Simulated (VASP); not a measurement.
# TeW (F-43m) in VASP: a series of runs

Runs on TeW. Level: PBE. Tasks: single point.

Program: VASP 6.6.1. These are calculated values, not measurements. Logs are shortened: lines on timing, memory, paths and dates and some standing lists are left out, and cuts for length are marked.

### 1 The cell of the first run

Symmetry: F-43m, No. 216, cubic system. Conventional cell: a = 5.956 Å, b = 5.956 Å, c = 5.956 Å, α = 90.00°, β = 90.00°, γ = 90.00°. W (site symmetry -43m) has 4 Te at 2.58 Å within 3.4 Å. Within 3.4 Å of Te (site symmetry -43m) lie 4 W at 2.58 Å.

### 2 Single point, PBE

INCAR

```
SYSTEM = TeW
PREC = Accurate
ENCUT = 500
EDIFF = 1E-6
ISMEAR = 0
SIGMA = 0.1
LREAL = .False.
LASPH = .True.
NELM = 120
ALGO = Normal
ISIF = 2
LWAVE = .False.
LCHARG = .False.
GGA = PE
NBANDS = 17
GGA_COMPAT = .False.
```

KPOINTS

```
Automatic mesh
0
Gamma
  12 12 12
  0 0 0
```

POSCAR

```
TeW
1.0
    0.0000000000      2.9779013487      2.9779013487
    2.9779013487      0.0000000000      2.9779013487
    2.9779013487      2.9779013487      0.0000000000
W Te
1 1
Direct
    0.0000000000      0.0000000000      0.0000000000
    0.2500000000      0.2500000000      0.2500000000
```

Potentials or basis: VASP PAW PBE potentials, release 64 (W_sv, Te).

The run is started by

```console
$ cat potpaw_PBE.64/W_sv/POTCAR potpaw_PBE.64/Te/POTCAR > POTCAR
$ mpirun -np 1 vasp_std > vasp.out
```

OUTCAR:

```text
SYSTEM = TeW
   PREC = Accurate
   ENCUT = 500
   EDIFF = 1E-6
   ISMEAR = 0
   LREAL = .False.
   LASPH = .True.
   NELM = 120
   ISIF = 2
   GGA = PE

 ion  position               nearest neighbor table
   1  0.000  0.000  0.000-   2 2.58   2 2.58   2 2.58   2 2.58
   2  0.250  0.250  0.250-   1 2.58   1 2.58   1 2.58   1 2.58

  LATTYP: Found a face centered cubic cell.
 ALAT       =     5.9558026974

  Lattice vectors:

 A1 = (   0.0000000000,   2.9779013487,   2.9779013487)
 A2 = (   2.9779013487,   0.0000000000,   2.9779013487)
 A3 = (   2.9779013487,   2.9779013487,   0.0000000000)

Analysis of symmetry for initial positions (statically):
=====================================================================
 Subroutine PRICEL returns:
 Original cell was already a primitive cell.

 Routine SETGRP: Setting up the symmetry group for a
 face centered cubic supercell.

 Subroutine GETGRP returns: Found 24 space group operations
 (whereof 24 operations were pure point group operations)
 out of a pool of 48 trial point group operations.

The static configuration has the point symmetry T_d .

Analysis of symmetry for dynamics (positions and initial velocities):
=====================================================================
 Subroutine PRICEL returns:
 Original cell was already a primitive cell.

 Routine SETGRP: Setting up the symmetry group for a
 face centered cubic supercell.

 Subroutine GETGRP returns: Found 24 space group operations
 (whereof 24 operations were pure point group operations)
 out of a pool of 48 trial point group operations.

The dynamic configuration has the point symmetry T_d .

 Subroutine INISYM returns: Found 24 space group operations
 (whereof 24 operations are pure point group operations),
 and found     1 'primitive' translations

----------------------------------------------------------------------------------------

                                     Primitive cell

  volume of cell :      52.8154

  direct lattice vectors                    reciprocal lattice vectors
     0.000000000  2.977901349  2.977901349    -0.167903480  0.167903480  0.167903480
     2.977901349  0.000000000  2.977901349     0.167903480 -0.167903480  0.167903480
     2.977901349  2.977901349  0.000000000     0.167903480  0.167903480 -0.167903480

  length of vectors
     4.211388475  4.211388475  4.211388475     0.290817358  0.290817358  0.290817358

  position of ions in fractional coordinates (direct lattice)
     0.000000000  0.000000000  0.000000000
     0.250000000  0.250000000  0.250000000

  ion indices of the primitive-cell ions
   primitive index   ion index
                 1           1
                 2           2

----------------------------------------------------------------------------------------

 KPOINTS: Automatic mesh

Automatic generation of k-mesh.
 Grid dimensions read from file:
 generate k-points for:   12   12   12

 Generating k-lattice:

  Cartesian coordinates                     Fractional coordinates (reciprocal lattice)
    -0.013991957  0.013991957  0.013991957     0.083333333  0.000000000  0.000000000
     0.013991957 -0.013991957  0.013991957     0.000000000  0.083333333  0.000000000
     0.013991957  0.013991957 -0.013991957     0.000000000  0.000000000  0.083333333

  Length of vectors
     0.024234780  0.024234780  0.024234780

  Shift w.r.t. Gamma in fractional coordinates (k-lattice)
     0.000000000  0.000000000  0.000000000

 Subroutine IBZKPT returns following result:
 ===========================================

 Found     72 irreducible k-points:

 Following reciprocal coordinates:
            Coordinates               Weight
  0.000000  0.000000  0.000000      1.000000
  0.083333  0.000000  0.000000      8.000000
  0.166667  0.000000  0.000000      8.000000
  0.250000  0.000000  0.000000      8.000000
  0.333333  0.000000  0.000000      8.000000
  0.416667  0.000000  0.000000      8.000000
[... 16 lines left out ...]
  0.500000  0.166667  0.000000     24.000000
 -0.416667  0.166667  0.000000     24.000000
 [... further k-points ...]
   k-points           NKPTS =     72   k-points in BZ     NKDIM =     72   number of bands    NBANDS=     17
   number of dos      NEDOS =    301   number of ions     NIONS =      2
   total plane-waves  NPLWV =  32768
   dimension x,y,z NGX =    32 NGY =   32 NGZ =   32
   dimension x,y,z NGXF=    64 NGYF=   64 NGZF=   64
   ions per type =               1   1
   NGX,Y,Z   is equivalent  to a cutoff of  12.63, 12.63, 12.63 a.u.
   NGXF,Y,Z  is equivalent  to a cutoff of  25.26, 25.26, 25.26 a.u.
 SYSTEM =  TeW
   PREC   = accura    normal or accurate (medium, high low for compatibility)
   ISTART =      0    job   : 0-new  1-cont  2-samecut
   ICHARG =      2    charge: 1-file 2-atom 10-const
   ISPIN  =      1    spin polarized calculation?
   LNONCOLLINEAR =      F non collinear calculations
   LSORBIT =      F    spin-orbit coupling
   LASPH  =      T    aspherical Exc in radial PAW
   ENCUT  =  500.0 eV  36.75 Ry    6.06 a.u.   7.68  7.68  7.68*2*pi/ulx,y,z
   NELM   =    120;   NELMIN=  2; NELMDL= -5     # of ELM steps
   EDIFF  = 0.1E-05   stopping-criterion for ELM
   LREAL  =      F    real-space projection
   EDIFFG = 0.1E-04   stopping-criterion for IOM
   NSW    =      0    number of steps for IOM
   IBRION =     -1    ionic relax: 0-MD 1-quasi-New 2-CG
   NFREE  =      0    steps in history (QN), initial steepest desc. (CG)
   ISIF   =      2    stress and relaxation
   ISYM   =      2    0-nonsym 1-usesym 2-fastsym
   POTIM  = 0.5000    time-step for ionic-motion
   TEBEG  =    0.0;   TEEND  =   0.0 temperature during run
   PSTRESS=    0.0 pullay stress
   NELECT =      20.0000    total number of electrons
   NUPDOWN=      -1.0000    fix difference up-down
   EMIN   =  10.00;   EMAX   =-10.00  energy-range for DOS
   EFERMI =   0.00;   METHOD = LEGACY
   ISMEAR =     0;   SIGMA  =   0.10  broadening in eV -4-tet -1-fermi 0-gaus
   EFERMI_NEDOS =   21; number of points for ismear=-14 and -15
   IALGO  =     38    algorithm
   IMIX   =      4    mixing-type and parameters
     AMIX     =   0.40;   BMIX     =  1.00
     AMIX_MAG =   1.60;   BMIX_MAG =  1.00
  volume/ion in A,a.u.               =      26.41       178.21
  Fermi-wavevector in a.u.,A,eV,Ry     =   1.184399  2.238189 19.086251  1.402800
  Thomas-Fermi vector in A             =   2.320614
   LORBIT       =      0    0 simple, 1 ext, 2 COOP (PROOUT), +10 PAW based schemes
   GGA     = PE    functional components
   LHFCALC =     F    Hartree Fock is set to
   AEXX    =    0.0000 exact exchange contribution
   IVDW    =     0    specifies the selected vdW correction
   LEPSILON=     F    determine dielectric tensor
   LRPA    =     F    only Hartree local field effects (RPA)
 non-spin polarized calculation
 Gauss-broadening in eV      SIGMA  =   0.10
  energy-cutoff  :      500.00
  volume of cell :       52.82
 maximum number of plane-waves:      1363
   NGX = 15   NGY = 15   NGZ = 15

 number of electron      20.0000000 magnetization

 Free energy of the ion-electron system (eV)
  ---------------------------------------------------
  ext. energy  EPLUGINS =         0.00000000
  ---------------------------------------------------
  free energy    TOTEN  =       -13.01862558 eV

  energy without entropy =      -12.99840154  energy(sigma->0) =      -13.00851356

 E-fermi :   7.0611     XC(G=0): -10.2276

 val. band max:        7.0610779094   @ k =   0.5000   0.2500   0.0000
 cond. band min:       7.0770508408   @ k =  -0.4167   0.1667   0.0833
 fundamental gap:      0.0159729314
 Fermi energy:         7.0611490451

 k-point     1 :       0.0000    0.0000    0.0000
  band No.  band energies     occupation
      1     -66.5511      2.00000
      2     -30.8578      2.00000
      3     -30.8578      2.00000
      4     -30.8578      2.00000
      5      -6.1048      2.00000
      6       2.8541      2.00000
[... 9 lines left out ...]
     16      13.4440      0.00000
     17      13.4440      0.00000

 k-point     2 :       0.0833    0.0000    0.0000
  band No.  band energies     occupation
      1     -66.5511      2.00000
      2     -30.8598      2.00000
      3     -30.8581      2.00000
      4     -30.8581      2.00000
      5      -6.0471      2.00000
      6       2.7222      2.00000
[... 9 lines left out ...]
     16      13.5197      0.00000
     17      13.5197      0.00000

 k-point     3 :       0.1667    0.0000    0.0000
  band No.  band energies     occupation
      1     -66.5509      2.00000
      2     -30.8653      2.00000
      3     -30.8590      2.00000
      4     -30.8590      2.00000
      5      -5.8843      2.00000
      6       2.4014      2.00000
[... 9 lines left out ...]
     16      13.8247      0.00000
     17      13.8247      0.00000

 k-point     4 :       0.2500    0.0000    0.0000
  band No.  band energies     occupation
      1     -66.5508      2.00000
      2     -30.8728      2.00000
      3     -30.8602      2.00000
      4     -30.8602      2.00000
      5      -5.6486      2.00000
      6       2.0292      2.00000
[... 9 lines left out ...]
     16      14.3321      0.00000
     17      14.3321      0.00000
[... 343 lines left out ...]
      1     -66.5504      2.00000
      2     -30.8824      2.00000
      3     -30.8648      2.00000
      4     -30.8639      2.00000
      5      -5.1820      2.00000
      6       1.6137      2.00000
[... 9 lines left out ...]
     16      14.9238      0.00000
     17      15.4798      0.00000

 k-point    23 :       0.5000    0.1667    0.0000
  band No.  band energies     occupation
      1     -66.5503      2.00000
      2     -30.8858      2.00000
      3     -30.8662      2.00000
      4     -30.8640      2.00000
      5      -5.0365      2.00000
      6       1.5715      2.00000
[... 9 lines left out ...]
     16      15.5265      0.00000
     17      15.8941      0.00000

 k-point    24 :      -0.4167    0.1667    0.0000
  band No.  band energies     occupation
      1     -66.5503      2.00000
      2     -30.8862      2.00000
      3     -30.8670      2.00000
      4     -30.8636      2.00000
      5      -5.0171      2.00000
      6       1.6103      2.00000
[... 9 lines left out ...]
     16      15.4108      0.00000
     17      16.5153      0.00000

 [... further k-points ...]

------------------------ aborting loop because EDIFF is reached ----------------------------------------

  FORCE on cell =-STRESS in cart. coord.  units (eV):
  Direction    XX          YY          ZZ          XY          YZ          ZX
  --------------------------------------------------------------------------------------
  -------------------------------------------------------------------------------------
  Total        2.6242655      2.6242655      2.6242655      0.0000000      0.0000000      0.0000000
  in kB       79.6081332     79.6081332     79.6081332      0.0000000      0.0000000      0.0000000
  external PRESSURE =      79.6081332 kB  Pullay stress =       0.0000000 kB

 VOLUME and BASIS-vectors are now :
 -----------------------------------------------------------------------------
  energy-cutoff  :      500.00
  volume of cell :       52.82
      direct lattice vectors                 reciprocal lattice vectors
     0.000000000  2.977901349  2.977901349    -0.167903480  0.167903480  0.167903480
     2.977901349  0.000000000  2.977901349     0.167903480 -0.167903480  0.167903480
     2.977901349  2.977901349  0.000000000     0.167903480  0.167903480 -0.167903480

 POSITION                                       TOTAL-FORCE (eV/Angst)
 -----------------------------------------------------------------------------------
      0.00000      0.00000      0.00000         0.000000      0.000000      0.000000
      1.48895      1.48895      1.48895        -0.000000     -0.000000     -0.000000
 -----------------------------------------------------------------------------------
    total drift:                               -0.000000     -0.000000     -0.000000

  FREE ENERGIE OF THE ION-ELECTRON SYSTEM (eV)
  ---------------------------------------------------
  free  energy   TOTEN  =       -13.0186255777 eV

  energy  without entropy=      -12.9984015373  energy(sigma->0) =      -13.00851356
```

Run time: 34 s. Hardware: 1 thread of Intel Xeon 8481C, shared host; peak memory 0.21 GiB.

What came out:

```yaml
Free_energy: -13.0186 eV
Pressure: 8.0 GPa
Band_gap_on_the_k_mesh: zero (bands 10 and 11 overlap by 0.22 eV)
```

Caveat: the cell stands under pressure; spin-orbit coupling is left out, which moves the levels of the heavy elements.

### 3 Single point, PBE

This run uses another cell than the first one, of 33.87 Å³/atom.

INCAR

```
SYSTEM = TeW
PREC = Accurate ; ENCUT = 500
EDIFF = 1E-6 ; ISMEAR = 0
SIGMA = 0.1 ; LREAL = .False.
LASPH = .True. ; NELM = 120
ALGO = Normal ; ISIF = 2
LWAVE = .False. ; LCHARG = .True.
GGA = PE ; LELF = .True.
LVHAR = .True. ; NBANDS = 17
GGA_COMPAT = .False.
```

KPOINTS is that of step 2.

POSCAR

```
TeW
1.0
    0.0000000000      3.2355022022      3.2355022022
    3.2355022022      0.0000000000      3.2355022022
    3.2355022022      3.2355022022      0.0000000000
W Te
1 1
Direct
    0.0000000000      0.0000000000      0.0000000000
    0.2500000000      0.2500000000      0.2500000000
```

Potentials or basis: VASP PAW PBE potentials, release 64 (W_sv, Te).

The run is started by

```console
$ cat potpaw_PBE.64/W_sv/POTCAR potpaw_PBE.64/Te/POTCAR > POTCAR
$ mpirun -np 1 vasp_std > vasp.out
```

It took 77 s on 1 thread of Intel Xeon 8481C, shared host; peak memory 0.25 GiB.

It converged, with:

| Quantity | Value |
| --- | --- |
| Free energy | -12.6548 eV |
| Pressure | -11.2 GPa |
| Band gap on the k mesh | zero (bands 10 and 11 overlap by 0.17 eV) |

Levels at points of the mesh, in eV from the Fermi level:
```csv
k point,band 7,band 8,band 9,band 10,band 11,band 12,band 13,band 14
"(0.00, 0.00, 0.00)",-3.55,-3.55,-0.22,-0.22,0.72,3.56,3.56,3.56
"(0.50, 0.00, 0.00)",-3.33,-3.33,-0.15,-0.05,-0.05,1.80,1.80,2.58
"(0.50, 0.50, 0.00)",-3.03,-3.03,-0.81,-0.50,0.22,0.62,0.62,4.58
```

Caveat: the cell stands under tension; spin-orbit coupling is left out, which moves the levels of the heavy elements.
